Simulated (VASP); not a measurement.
# Li3Mg: single point with PBEsol

Li3Mg, a slab with vacuum:

```xyz
12
Lattice="4.3034 0.0000 0.0000 0.0000 4.3034 0.0000 0.0000 0.0000 22.7586" Properties=species:S:1:pos:R:3 pbc="T T T"
Li    2.1517    0.0000    8.1517
Li    0.0000    2.1517    8.1517
Li    2.1517    2.1517    6.0000
Li    2.1517    0.0000   12.4552
Li    0.0000    2.1517   12.4552
Li    2.1517    2.1517   10.3034
Li    2.1517    0.0000   16.7586
Li    0.0000    2.1517   16.7586
Li    2.1517    2.1517   14.6069
Mg    0.0000    0.0000    6.0000
Mg    0.0000    0.0000   10.3034
Mg    0.0000    0.0000   14.6069
```

```yaml
Program: VASP 6.6.1
Task: single point
Functional: PBEsol
Potentials_or_basis: VASP PAW PBE potentials, release 64 (Li_sv, Mg)
Cutoff: 650 eV
k_mesh: 4 × 4 × 1
Occupations: fermi-dirac, width 0.1 eV
Spin: no spin polarisation
```

The largest force is 0.127 eV/Å and the band gap on the k mesh is zero (an odd number of electrons rules out a gap without spin polarisation).

Forces in eV/Å, atoms in the order of the input:
```
Li   0.000  0.000  0.006
Li   0.000  0.000  0.006
Li   0.000  0.000 -0.035
Li   0.000  0.000  0.032
Li   0.000  0.000  0.032
Li   0.000  0.000 -0.068
Li   0.000  0.000  0.006
Li   0.000  0.000  0.006
Li   0.000  0.000  0.011
Mg   0.000  0.000  0.127
Mg   0.000  0.000 -0.029
Mg   0.000  0.000 -0.094
```

Levels at points of the mesh, in eV from the Fermi level:
```
           k point  band 13  band 14  band 15  band 16  band 17  band 18  band 19  band 20
(0.00, 0.00, 0.00)    -2.03    -1.05     0.02     0.82     1.36     1.36     1.80     1.80
(0.50, 0.00, 0.00)    -2.22    -1.88    -1.28    -0.66    -0.24     0.40     0.82     1.62
(0.50, 0.50, 0.00)    -0.95    -0.76    -0.76    -0.73    -0.53    -0.51    -0.51    -0.27
```

Run time: 4 min on 1 thread of Intel(R) Xeon(R) Processor (Emerald Rapids) (shared host), peak memory 0.55 GiB.

Caveat: the k points lie up to 0.37 Å⁻¹ apart, too coarse for converged energies and pressures of a metal; the PAW data sets were made with another functional, which shifts forces and pressure a little.
